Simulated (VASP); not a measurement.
Wanted: the native input for a VASP 6.6.1 run.

| Item | Value |
| --- | --- |
| Task | single point |
| Functional | LDA |
| Potentials or basis | VASP PAW LDA potentials, release 64 (Ca_sv, Se) |
| Cutoff | 520 eV |
| k mesh | 6 × 6 × 6 |
| Occupations | gaussian, width 0.05 eV |
| Spin | no spin polarisation |
| Dipole correction | no |
| Further INCAR settings | ALGO = Normal; EDIFF = 1e-06; NBANDS = 15 |

The structure of CaSe lies in POSCAR:

```
CaSe
1.0
    0.0000000000      3.3000000000      3.3000000000
    3.3000000000      0.0000000000      3.3000000000
    3.3000000000      3.3000000000      0.0000000000
Ca Se
1 1
Direct
    0.0000000000      0.0000000000      0.0000000000
    0.8812159703      0.7062613432      0.7062613432
```

This cell differs from its parent crystal: all Se atoms moved -0.500 Å, as atom 2 towards its neighbour atom 1 (Ca) at 2.858 Å.

One way to write it, as run:

INCAR

```
SYSTEM = CaSe
PREC = Accurate ; ENCUT = 520
EDIFF = 1E-6 ; ISMEAR = 0
SIGMA = 0.05 ; LREAL = .FALSE.
LASPH = .TRUE. ; NELM = 80
ALGO = Normal ; ISIF = 2
LWAVE = .FALSE. ; LCHARG = .TRUE.
LELF = .TRUE. ; LVHAR = .TRUE.
NBANDS = 15
```

KPOINTS

```
Automatic mesh
0
G
  6 6 6
  0 0 0
```

Potentials or basis: VASP PAW LDA potentials, release 64 (Ca_sv, Se).

Command:

```bash
$ cat potpaw_LDA.64/Ca_sv/POTCAR potpaw_LDA.64/Se/POTCAR > POTCAR
$ mpirun -np 1 vasp_std > vasp.out
```

Results of the run:

The pressure is -1.1 GPa and the largest force is 0.664 eV/Å. The band gap on the k mesh is 2.30 eV, direct.

Caveat: the cell differs from its parent crystal (all Se atoms moved -0.500 Å, as atom 2 towards its neighbour atom 1 (Ca) at 2.858 Å).

Run time: 29 s on 1 thread of Intel Xeon 6975P-C, on a shared host, peak memory 0.19 GiB.
